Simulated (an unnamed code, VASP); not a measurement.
# Two plane-wave programs on ZrS2

```xyz
3
Lattice="3.5760 0.0000 0.0000 -1.7880 3.0969 0.0000 0.0000 0.0000 32.0000" Properties=species:S:1:pos:R:3 pbc="T T T"
Zr    0.0000    0.0000   16.0000
S     0.0000    2.0646   17.4918
S     1.7880    1.0323   14.5082
```

Change from the starting cell: biaxial strain -0.020, atoms relaxed.

Alike in both runs: functional PBE; dispersion D3(BJ); k mesh 9 × 9 × 1; occupations gaussian, width 0.02 eV; no spin polarisation.

The unnamed code relaxed the structure, and its values are those at the end. VASP's run is a single point on that final structure, the one shown.

|  | VASP | unnamed code |
| --- | --- | --- |
| version | VASP 6.6.1 | unnamed code |
| potentials or method | VASP PAW PBE potentials, release 64 (Zr_sv, S), cutoff 400 eV | scalar-relativistic, plane waves, PAW |
| valence electrons in the cell | 24 | 24 |

```csv
,VASP,unnamed code,unnamed code less VASP
gap on the k mesh at the Fermi level (eV),0.88,0.88,+0.003
least direct gap on the mesh (eV),1.65,1.65,-0.005
rms of the force components (eV/Å),0.005,0.000,-0.0048
```

The unnamed code's warnings: stress scf threshold loose.

How long it took:

|  | unnamed code | VASP |
| --- | --- | --- |
| wall time | 47 s | not given |
| run on | 1 thread | 1 core |
| processor | not recorded | AMD EPYC 9R45 (Zen 5) |
| launch command | `dft run input.yaml --threads 1 --pin off --max-ram 3072MiB --backend cpu --events-out ev --progress --plain --runs-dir out` | `mpirun -np 1 vasp_std > vasp.out` |

Each time is that of a single run on a shared host, so it is rough. The unnamed code's time covers its whole relaxation, of 5 steps. The unnamed code was a development build.
